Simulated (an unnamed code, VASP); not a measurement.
One calculation of HfB2, two programs

```
Hf B
1.0
     1.56564    0.90392    4.14953
    -1.56564    0.90392    4.14953
     0.00000   -1.80785    4.14953
Hf B
1 2
Direct
  0.00000 0.00000 0.00000
  0.81102 0.81102 0.81102
  0.18898 0.18898 0.18898
```

Alike in both runs: functional PBE; k mesh 18 × 18 × 18; occupations gaussian, width 0.1 eV; no spin polarisation.

The unnamed code relaxed the structure, and its values are those at the end. VASP's run is a single point on that final structure, the one shown.

|  | VASP | unnamed code |
| --- | --- | --- |
| version | VASP 6.6.1 | unnamed code |
| potentials or method | VASP PAW PBE potentials, release 64 (Hf_pv, B), cutoff 500 eV | scalar-relativistic, plane waves, PAW |
| valence electrons in the cell | 16 | 32 |

|  | VASP | unnamed code | unnamed code less VASP |
| --- | --- | --- | --- |
| gap on the k mesh at the Fermi level (eV) | none | none | - |
| pressure (GPa) | -0.1 | 0.0 | +0.11 |

A gap of «none» marks a metal or a gap that the smearing closes. VASP's potentials hold 16 valence electrons a cell and the unnamed code's 32, so a difference there can come from the potentials and not from the codes.

Neither program's run includes spin-orbit coupling.

Run times:

- unnamed code: 151 s of wall time on 1 thread (processor not recorded), started by `dft run input.yaml --threads 1 --pin off --max-ram 2560MiB --backend cpu --events-out ev --progress --plain --runs-dir out`.

Each run was timed once on a host shared with other jobs, which can slow it. The unnamed code's time covers its whole relaxation, of 3 steps. The unnamed code was a development build.
